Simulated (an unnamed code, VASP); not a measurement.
Two plane-wave programs on AlN

```
CELL_PARAMETERS angstrom
0.00000 2.09962 1.96317
2.09962 0.00000 1.96317
2.09962 2.09962 0.00000
ATOMIC_POSITIONS crystal
Al 0.00000 0.00000 0.00000
N 0.50000 0.50000 0.50000
```

Change from the starting cell: epitaxial_xy strain +4.0%.

Alike in both runs: task single point; functional HSE06; k mesh 8 × 8 × 8; no spin polarisation.

|  | VASP | unnamed code |
| --- | --- | --- |
| version | VASP 6.6.1 | unnamed code |
| potentials or method | VASP PAW PBE potentials, release 64 (Al, N) | plane waves, PAW |
| plane-wave cutoff (eV) | 520 | 420 |
| occupations | gaussian, width 0.01 eV | fixed |
| valence electrons in the cell | 8 | 8 |

|  | VASP | unnamed code | unnamed code less VASP |
| --- | --- | --- | --- |
| gap on the k mesh at the Fermi level (eV) | 4.99 | 5.06 | +0.073 |
| pressure (GPa) | -11.9 | -12.0 | -0.08 |
| traceless stress, the component that is largest in VASP (GPa) | 10.43 | 10.54 | +0.114 |

The unnamed code's warnings: stress exchange threshold loose, stress scf threshold loose.

Run times:

|  | VASP | unnamed code |
| --- | --- | --- |
| wall time | not given | 29 s |
| run on | 1 core | 2 threads |
| processor | AMD EPYC 7R43 (Zen 3) | AMD EPYC 7R13 (Zen 3) |
| GPUs | none | 1 NVIDIA H100 GPU |
| launch command | `mpirun -np 1 vasp_std > vasp.out` | not recorded |

Each run was timed once on a host shared with other jobs, which can slow it. A time includes anything else that the run computed. The unnamed code was a development build.
